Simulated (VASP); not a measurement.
## GaSb: single point with PBE

Crystal: GaSb.

```
CELL_PARAMETERS angstrom
-2.85795 2.85795 1.63380
2.85795 -2.85795 1.63380
2.85795 2.85795 -1.63380
ATOMIC_POSITIONS crystal
Ga 0.25000 0.75000 0.50000
Sb 0.00000 0.00000 0.00000
```

```json
{
  "Program": "VASP 6.6.1",
  "Task": "single point",
  "Functional": "PBE",
  "Potentials or basis": "VASP PAW PBE potentials, release 64 (Ga_d, Sb)",
  "Cutoff": "520 eV",
  "k mesh": "16 × 16 × 16",
  "Occupations": "gaussian, width 0.15 eV",
  "Spin": "no spin polarisation",
  "Dipole correction": "no",
  "Further INCAR settings": "ALGO = Normal; EDIFF = 1e-06; NBANDS = 16"
}
```

The pressure is -4.0 GPa. The band gap on the k mesh is zero (bands 9 and 10 overlap by 4.30 eV).

Stress tensor (GPa, compression positive):
```
-4.14  0.00  0.00
 0.00 -4.14  0.00
 0.00  0.00 -3.73
```

Levels at points of the mesh, in eV from the Fermi level:
```csv
k point,band 5,band 6,band 7,band 8,band 9,band 10,band 11,band 12,band 13,band 14
"(0.00, 0.00, 0.00)",-14.76,-11.23,-3.31,-1.64,-1.64,3.59,4.54,6.52,6.52,7.06
"(0.50, 0.00, 0.00)",-14.75,-8.09,-5.14,-2.41,-1.24,-0.98,2.58,2.99,4.70,7.69
"(0.50, 0.50, 0.00)",-14.76,-10.00,-7.44,-0.03,1.76,1.79,2.14,4.24,6.36,8.16
"(0.50, 0.50, 0.50)",-14.75,-9.11,-5.68,-4.37,-4.37,3.31,4.92,9.23,9.23,11.73
```

Wall time 71 s on 1 thread of Intel(R) Xeon(R) 6975P-C (Granite Rapids) (shared host), peak memory 0.42 GiB.

Caveat: the cell stands under tension; spin-orbit coupling is left out, which moves the levels of the heavy elements.
